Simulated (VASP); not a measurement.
# Sb (R-3m) in VASP: notebook

The runs below take Sb through electric field gradients, with PBEsol.

Program: VASP 6.6.1. These are calculated values, not measurements. Logs are shortened: lines on timing, memory, paths and dates and some standing lists are left out, and cuts for length are marked.

### Step 1. The cell of the first run

Symmetry: R-3m, No. 166, trigonal system. Conventional cell: a = 4.344 Å, b = 4.344 Å, c = 11.232 Å, α = 90.00°, β = 90.00°, γ = 120.00°. Within 3.9 Å of Sb (site symmetry 3m) lie 6 Sb at 2.92 to 3.36 Å.

### Step 2. Electric field gradients, PBEsol (equal xx and yy strain of +1 %)

File INCAR:

```
  PREC = Accurate
  ENCUT = 400
  EDIFF = 1E-8
  ISMEAR = -1
  SIGMA = 0.05
  LREAL = False
  LASPH = True
  NELM = 120
  ALGO = Normal
  ISIF = 2
  LWAVE = False
  LCHARG = False
  GGA = PS
  LEFG = True
  NBANDS = 12
  GGA_COMPAT = False
```

File KPOINTS:

```
regular mesh
0
Gamma
  9 9 9
```

File POSCAR:

```
Sb
1.0
    2.1721063353      1.2540661774      3.7440000000
   -2.1721063353      1.2540661774      3.7440000000
    0.0000000000     -2.5081323547      3.7440000000
Sb
2
Direct
    0.2336400000      0.2336400000      0.2336400000
    0.7663600000      0.7663600000      0.7663600000
```

Potentials or basis: VASP PAW PBE potentials, release 64 (Sb).

On the command line:

```console
> cat potpaw_PBE.64/Sb/POTCAR > POTCAR
> mpirun -np 1 vasp_std > vasp.out
```

OUTCAR:

```text
PREC = Accurate
   ENCUT = 400
   EDIFF = 1E-8
   ISMEAR = -1
   LREAL = False
   LASPH = True
   NELM = 120
   ISIF = 2
   GGA = PS

 ion  position               nearest neighbor table
   1  0.234  0.234  0.234-   2 2.92   2 2.92   2 2.92   2 3.36   2 3.36   2 3.36
   2  0.766  0.766  0.766-   1 2.92   1 2.92   1 2.92   1 3.36   1 3.36   1 3.36

  LATTYP: Found a trigonal (rhomboedric) cell.
 ALAT       =     4.5064691177
 COS(alpha) =     0.5353570396

  Lattice vectors:

 A1 = (   2.1721063353,   1.2540661774,   3.7440000000)
 A2 = (  -2.1721063353,   1.2540661774,   3.7440000000)
 A3 = (   0.0000000000,  -2.5081323547,   3.7440000000)

Analysis of symmetry for initial positions (statically):
=====================================================================
 Subroutine PRICEL returns:
 Original cell was already a primitive cell.

 Routine SETGRP: Setting up the symmetry group for a
 trigonal (rhombohedral) supercell.

 Subroutine GETGRP returns: Found 12 space group operations
 (whereof 12 operations were pure point group operations)
 out of a pool of 12 trial point group operations.

The static configuration has the point symmetry D_3d.

Analysis of symmetry for dynamics (positions and initial velocities):
=====================================================================
 Subroutine PRICEL returns:
 Original cell was already a primitive cell.

 Routine SETGRP: Setting up the symmetry group for a
 trigonal (rhombohedral) supercell.

 Subroutine GETGRP returns: Found 12 space group operations
 (whereof 12 operations were pure point group operations)
 out of a pool of 12 trial point group operations.

The dynamic configuration has the point symmetry D_3d.

 Subroutine INISYM returns: Found 12 space group operations
 (whereof 12 operations are pure point group operations),
 and found     1 'primitive' translations

----------------------------------------------------------------------------------------

                                     Primitive cell

  volume of cell :      61.1912

  direct lattice vectors                    reciprocal lattice vectors
     2.172106335  1.254066177  3.744000000     0.230191309  0.132901014  0.089031339
    -2.172106335  1.254066177  3.744000000    -0.230191309  0.132901014  0.089031339
     0.000000000 -2.508132355  3.744000000     0.000000000 -0.265802028  0.089031339

  length of vectors
     4.506469118  4.506469118  4.506469118     0.280316424  0.280316424  0.280316424

  position of ions in fractional coordinates (direct lattice)
     0.233640000  0.233640000  0.233640000
     0.766360000  0.766360000  0.766360000

  ion indices of the primitive-cell ions
   primitive index   ion index
                 1           1
                 2           2

----------------------------------------------------------------------------------------

 KPOINTS: regular mesh

Automatic generation of k-mesh.
 Grid dimensions read from file:
 generate k-points for:    9    9    9

 Generating k-lattice:

  Cartesian coordinates                     Fractional coordinates (reciprocal lattice)
     0.025576812  0.014766779  0.009892371     0.111111111 -0.000000000  0.000000000
    -0.025576812  0.014766779  0.009892371    -0.000000000  0.111111111  0.000000000
     0.000000000 -0.029533559  0.009892371     0.000000000  0.000000000  0.111111111

  Length of vectors
     0.031146269  0.031146269  0.031146269

  Shift w.r.t. Gamma in fractional coordinates (k-lattice)
     0.000000000  0.000000000  0.000000000

 Subroutine IBZKPT returns following result:
 ===========================================

 Found     85 irreducible k-points:

 Following reciprocal coordinates:
            Coordinates               Weight
  0.000000  0.000000  0.000000      1.000000
  0.111111  0.000000  0.000000      6.000000
  0.222222  0.000000  0.000000      6.000000
  0.333333 -0.000000  0.000000      6.000000
  0.444444  0.000000  0.000000      6.000000
  0.111111  0.111111  0.000000      6.000000
[... 16 lines left out ...]
 -0.333333  0.333333  0.000000      6.000000
  0.444444  0.444444  0.000000      6.000000
 [... further k-points ...]
   k-points           NKPTS =     85   k-points in BZ     NKDIM =     85   number of bands    NBANDS=     12
   number of dos      NEDOS =    301   number of ions     NIONS =      2
   total plane-waves  NPLWV =  27000
   dimension x,y,z NGX =    30 NGY =   30 NGZ =   30
   dimension x,y,z NGXF=    60 NGYF=   60 NGZF=   60
   ions per type =               2
   NGX,Y,Z   is equivalent  to a cutoff of  11.07, 11.07, 11.07 a.u.
   NGXF,Y,Z  is equivalent  to a cutoff of  22.13, 22.13, 22.13 a.u.
 SYSTEM =  unknown system
   PREC   = accura    normal or accurate (medium, high low for compatibility)
   ISTART =      0    job   : 0-new  1-cont  2-samecut
   ICHARG =      2    charge: 1-file 2-atom 10-const
   ISPIN  =      1    spin polarized calculation?
   LNONCOLLINEAR =      F non collinear calculations
   LSORBIT =      F    spin-orbit coupling
   LASPH  =      T    aspherical Exc in radial PAW
   ENCUT  =  400.0 eV  29.40 Ry    5.42 a.u.   7.35  7.35  7.35*2*pi/ulx,y,z
   NELM   =    120;   NELMIN=  2; NELMDL= -5     # of ELM steps
   EDIFF  = 0.1E-07   stopping-criterion for ELM
   LREAL  =      F    real-space projection
   EDIFFG = 0.1E-06   stopping-criterion for IOM
   NSW    =      0    number of steps for IOM
   IBRION =     -1    ionic relax: 0-MD 1-quasi-New 2-CG
   NFREE  =      0    steps in history (QN), initial steepest desc. (CG)
   ISIF   =      2    stress and relaxation
   ISYM   =      2    0-nonsym 1-usesym 2-fastsym
   POTIM  = 0.5000    time-step for ionic-motion
   TEBEG  =    0.0;   TEEND  =   0.0 temperature during run
   PSTRESS=    0.0 pullay stress
   NELECT =      10.0000    total number of electrons
   NUPDOWN=      -1.0000    fix difference up-down
   EMIN   =  10.00;   EMAX   =-10.00  energy-range for DOS
   EFERMI =   0.00;   METHOD = LEGACY
   ISMEAR =    -1;   SIGMA  =   0.05  broadening in eV -4-tet -1-fermi 0-gaus
   EFERMI_NEDOS =   21; number of points for ismear=-14 and -15
   IALGO  =     38    algorithm
   IMIX   =      4    mixing-type and parameters
     AMIX     =   0.40;   BMIX     =  1.00
     AMIX_MAG =   1.60;   BMIX_MAG =  1.00
  volume/ion in A,a.u.               =      30.60       206.47
  Fermi-wavevector in a.u.,A,eV,Ry     =   0.895046  1.691391 10.899724  0.801107
  Thomas-Fermi vector in A             =   2.017328
   LORBIT       =      0    0 simple, 1 ext, 2 COOP (PROOUT), +10 PAW based schemes
   GGA     = PS    functional components
   LHFCALC =     F    Hartree Fock is set to
   AEXX    =    0.0000 exact exchange contribution
   IVDW    =     0    specifies the selected vdW correction
   LEPSILON=     F    determine dielectric tensor
   LRPA    =     F    only Hartree local field effects (RPA)
 non-spin polarized calculation
  energy-cutoff  :      400.00
  volume of cell :       61.19
 maximum number of plane-waves:      1123
 NGX is ok and might be reduce to    30

 number of electron      10.0000001 magnetization

 Free energy of the ion-electron system (eV)
  ---------------------------------------------------
  ext. energy  EPLUGINS =         0.00000000
  ---------------------------------------------------
  free energy    TOTEN  =        -9.11732240 eV

  energy without entropy =       -9.11586725  energy(sigma->0) =       -9.11659483

 E-fermi :   6.9237     XC(G=0):  -9.6116

 val. band max:        6.8446893930   @ k =   0.3333   0.1111   0.1111
 cond. band min:       6.9653549680   @ k =   0.4444   0.0000   0.0000
 fundamental gap:      0.1206655750
 Fermi energy:         6.9236950307

 k-point     1 :       0.0000    0.0000    0.0000
  band No.  band energies     occupation
      1      -5.6562      2.00000
      2       2.1074      2.00000
      3       5.0290      2.00000
      4       5.1670      2.00000
      5       5.1670      2.00000
      6       9.0370      0.00000
      7       9.6534      0.00000
      8       9.6534      0.00000
      9      11.9950      0.00000
     10      11.9950      0.00000
     11      12.2007      0.00000
     12      13.4686      0.00000
[... 331 lines left out ...]
 k-point    24 :       0.4444    0.4444    0.0000
  band No.  band energies     occupation
      1      -3.4762      2.00000
      2      -0.9112      2.00000
      3       1.7561      2.00000
      4       3.3648      2.00000
      5       3.3653      2.00000
      6       8.5154      0.00000
      7      11.7830      0.00000
      8      12.3127      0.00000
      9      13.3655      0.00000
     10      15.5350      0.00000
     11      16.5124      0.00000
     12      17.7958      0.00000

 [... further k-points ...]

------------------------ aborting loop because EDIFF is reached ----------------------------------------

  FORCE on cell =-STRESS in cart. coord.  units (eV):
  Direction    XX          YY          ZZ          XY          YZ          ZX
  --------------------------------------------------------------------------------------
  -------------------------------------------------------------------------------------
  Total       -0.2479257     -0.2479257     -0.2240913      0.0000000     -0.0000000      0.0000000
  in kB       -6.4914757     -6.4914757     -5.8674160      0.0000000     -0.0000000      0.0000000
  external PRESSURE =      -6.2834558 kB  Pullay stress =       0.0000000 kB

 VOLUME and BASIS-vectors are now :
 -----------------------------------------------------------------------------
  energy-cutoff  :      400.00
  volume of cell :       61.19
      direct lattice vectors                 reciprocal lattice vectors
     2.172106335  1.254066177  3.744000000     0.230191309  0.132901014  0.089031339
    -2.172106335  1.254066177  3.744000000    -0.230191309  0.132901014  0.089031339
     0.000000000 -2.508132355  3.744000000     0.000000000 -0.265802028  0.089031339

 POSITION                                       TOTAL-FORCE (eV/Angst)
 -----------------------------------------------------------------------------------
      0.00000      0.00000      2.62424         0.000000      0.000000      0.109592
      0.00000      0.00000      8.60776         0.000000     -0.000000     -0.109592
 -----------------------------------------------------------------------------------
    total drift:                                0.000000     -0.000000      0.000000

  FREE ENERGIE OF THE ION-ELECTRON SYSTEM (eV)
  ---------------------------------------------------
  free  energy   TOTEN  =        -9.1173224038 eV

  energy  without entropy=       -9.1158672464  energy(sigma->0) =       -9.11659483

 Electric field gradients (V/A^2)
---------------------------------------------------------------------
 ion       V_xx      V_yy      V_zz      V_xy      V_xz      V_yz
---------------------------------------------------------------------
   1      22.990    22.990   -45.979     0.000    -0.000    -0.000
   2      22.990    22.990   -45.979     0.000    -0.000    -0.000
---------------------------------------------------------------------

 Electric field gradients after diagonalization (V/A^2)
 (convention: |V_zz| > |V_xx| > |V_yy|)
----------------------------------------------------------------------
 ion       V_xx      V_yy      V_zz     asymmetry (V_yy - V_xx)/ V_zz
----------------------------------------------------------------------
   1      22.990    22.990   -45.979       0.000
   2      22.990    22.990   -45.979       0.000
----------------------------------------------------------------------

           NMR quadrupolar parameters

 Cq : quadrupolar parameter    Cq=e*Q*V_zz/h
 eta: asymmetry parameters     (V_yy - V_xx)/ V_zz
 Q  : nuclear electric quadrupole moment in mb (millibarn)
----------------------------------------------------------------------
 ion       Cq(MHz)       eta       Q (mb)
----------------------------------------------------------------------
   1      -0.111       0.000       1.000
   2      -0.111       0.000       1.000
----------------------------------------------------------------------
```

It took 44 s on 1 thread of Intel Xeon (Emerald Rapids), shared host; peak memory 0.18 GiB.

Results:

| Quantity | Value |
| --- | --- |
| Free energy | -9.1173 eV |
| Pressure | -0.6 GPa |
| Largest force | 0.110 eV/Å |
| Largest electric field gradient by atom | Sb -46.0 V/Å² |

Forces in eV/Å, atoms in the order of the input:
```
Sb   0.000  0.000  0.110
Sb   0.000  0.000 -0.110
```

Electric field gradients, principal values (V/Å²):
| atom | least | middle | greatest (by size) |
| --- | --- | --- | --- |
| 1 Sb | 22.990 | 22.990 | -45.979 |
| 2 Sb | 22.990 | 22.990 | -45.979 |

Caveat: the cell differs from its parent crystal (equal xx and yy strain of +1 %); without QUAD_EFG the Cq values of the log hold for a quadrupole moment of 1 mb, not for the nuclei; the PAW data sets were made with another functional, which shifts forces and pressure a little; spin-orbit coupling is left out, which moves the levels of the heavy elements.

### Step 3. Electric field gradients, PBEsol (equal xx and yy strain of +3 %)

File INCAR:

```
PREC = Accurate
ENCUT = 400
EDIFF = 1E-8
ISMEAR = -1
SIGMA = 0.05
LREAL = False
LASPH = True
NELM = 120
ALGO = Normal
ISIF = 2
LWAVE = False
LCHARG = False
GGA = PS
LEFG = True
NBANDS = 12
GGA_COMPAT = False
```

File KPOINTS:

```
Automatic mesh
0
Gamma
  9 9 9
```

File POSCAR:

```
Sb
1.0
    2.2151183420      1.2788991710      3.7440000000
   -2.2151183420      1.2788991710      3.7440000000
    0.0000000000     -2.5577983419      3.7440000000
Sb
2
Direct
    0.2336400000      0.2336400000      0.2336400000
    0.7663600000      0.7663600000      0.7663600000
```

Potentials or basis: VASP PAW PBE potentials, release 64 (Sb).

On the command line:

```console
> cat potpaw_PBE.64/Sb/POTCAR > POTCAR
> mpirun -np 1 vasp_std > vasp.out
```

OUTCAR:

```text
PREC = Accurate
   ENCUT = 400
   EDIFF = 1E-8
   ISMEAR = -1
   LREAL = False
   LASPH = True
   NELM = 120
   ISIF = 2
   GGA = PS

 ion  position               nearest neighbor table
   1  0.234  0.234  0.234-   2 2.97   2 2.97   2 2.97   2 3.40   2 3.40   2 3.40
   2  0.766  0.766  0.766-   1 2.97   1 2.97   1 2.97   1 3.40   1 3.40   1 3.40

  LATTYP: Found a trigonal (rhomboedric) cell.
 ALAT       =     4.5342991034
 COS(alpha) =     0.5226867037

  Lattice vectors:

 A1 = (   2.2151183420,   1.2788991710,   3.7440000000)
 A2 = (  -2.2151183420,   1.2788991710,   3.7440000000)
 A3 = (   0.0000000000,  -2.5577983419,   3.7440000000)

Analysis of symmetry for initial positions (statically):
=====================================================================
 Subroutine PRICEL returns:
 Original cell was already a primitive cell.

 Routine SETGRP: Setting up the symmetry group for a
 trigonal (rhombohedral) supercell.

 Subroutine GETGRP returns: Found 12 space group operations
 (whereof 12 operations were pure point group operations)
 out of a pool of 12 trial point group operations.

The static configuration has the point symmetry D_3d.

Analysis of symmetry for dynamics (positions and initial velocities):
=====================================================================
 Subroutine PRICEL returns:
 Original cell was already a primitive cell.

 Routine SETGRP: Setting up the symmetry group for a
 trigonal (rhombohedral) supercell.

 Subroutine GETGRP returns: Found 12 space group operations
 (whereof 12 operations were pure point group operations)
 out of a pool of 12 trial point group operations.

The dynamic configuration has the point symmetry D_3d.
[... 506 lines left out ...]
      4       2.9860      2.00000
      5       3.1121      2.00000
      6       8.1451      0.00000
      7      11.1355      0.00000
      8      11.6278      0.00000
      9      12.5962      0.00000
     10      14.9717      0.00000
     11      15.8636      0.00000
     12      17.2139      0.00000

 [... further k-points ...]

------------------------ aborting loop because EDIFF is reached ----------------------------------------

  FORCE on cell =-STRESS in cart. coord.  units (eV):
  Direction    XX          YY          ZZ          XY          YZ          ZX
  --------------------------------------------------------------------------------------
  -------------------------------------------------------------------------------------
  Total       -1.2612766     -1.2612766     -0.7607316      0.0000000     -0.0000000      0.0000000
  in kB      -31.7541582    -31.7541582    -19.1523352      0.0000000     -0.0000000      0.0000000
  external PRESSURE =     -27.5535505 kB  Pullay stress =       0.0000000 kB

 VOLUME and BASIS-vectors are now :
 -----------------------------------------------------------------------------
  energy-cutoff  :      400.00
  volume of cell :       63.64
      direct lattice vectors                 reciprocal lattice vectors
     2.215118342  1.278899171  3.744000000     0.225721575  0.130320412  0.089031339
    -2.215118342  1.278899171  3.744000000    -0.225721575  0.130320412  0.089031339
     0.000000000 -2.557798342  3.744000000     0.000000000 -0.260640824  0.089031339

 POSITION                                       TOTAL-FORCE (eV/Angst)
 -----------------------------------------------------------------------------------
      0.00000      0.00000      2.62424         0.000000     -0.000000     -0.041109
      0.00000      0.00000      8.60776         0.000000      0.000000      0.041109
 -----------------------------------------------------------------------------------
    total drift:                                0.000000     -0.000000      0.000000

  FREE ENERGIE OF THE ION-ELECTRON SYSTEM (eV)
  ---------------------------------------------------
  free  energy   TOTEN  =        -9.0875645223 eV

  energy  without entropy=       -9.0864787968  energy(sigma->0) =       -9.08702166

 Electric field gradients (V/A^2)
---------------------------------------------------------------------
 ion       V_xx      V_yy      V_zz      V_xy      V_xz      V_yz
---------------------------------------------------------------------
   1      25.705    25.705   -51.410     0.000    -0.000    -0.000
   2      25.705    25.705   -51.410    -0.000    -0.000    -0.000
---------------------------------------------------------------------

 Electric field gradients after diagonalization (V/A^2)
 (convention: |V_zz| > |V_xx| > |V_yy|)
----------------------------------------------------------------------
 ion       V_xx      V_yy      V_zz     asymmetry (V_yy - V_xx)/ V_zz
----------------------------------------------------------------------
   1      25.705    25.705   -51.410       0.000
   2      25.705    25.705   -51.410       0.000
----------------------------------------------------------------------

           NMR quadrupolar parameters

 Cq : quadrupolar parameter    Cq=e*Q*V_zz/h
 eta: asymmetry parameters     (V_yy - V_xx)/ V_zz
 Q  : nuclear electric quadrupole moment in mb (millibarn)
----------------------------------------------------------------------
 ion       Cq(MHz)       eta       Q (mb)
----------------------------------------------------------------------
   1      -0.124       0.000       1.000
   2      -0.124       0.000       1.000
----------------------------------------------------------------------
```

Wall time 39 s (1 thread of Intel Xeon (Emerald Rapids), shared host); peak memory 0.19 GiB.

What came out:

* Free energy: -9.0876 eV
* Pressure: -2.8 GPa
* Largest force: 0.041 eV/Å
* Largest electric field gradient by atom: Sb -51.4 V/Å²

Forces on the atoms (eV/Å):
```
Sb   0.000  0.000 -0.041
Sb   0.000  0.000  0.041
```

Electric field gradients, principal values (V/Å²):
| atom | least | middle | greatest (by size) |
| --- | --- | --- | --- |
| 1 Sb | 25.705 | 25.705 | -51.410 |
| 2 Sb | 25.705 | 25.705 | -51.410 |

Caveat: the cell differs from its parent crystal (equal xx and yy strain of +3 %); without QUAD_EFG the Cq values of the log hold for a quadrupole moment of 1 mb, not for the nuclei; the PAW data sets were made with another functional, which shifts forces and pressure a little; spin-orbit coupling is left out, which moves the levels of the heavy elements.
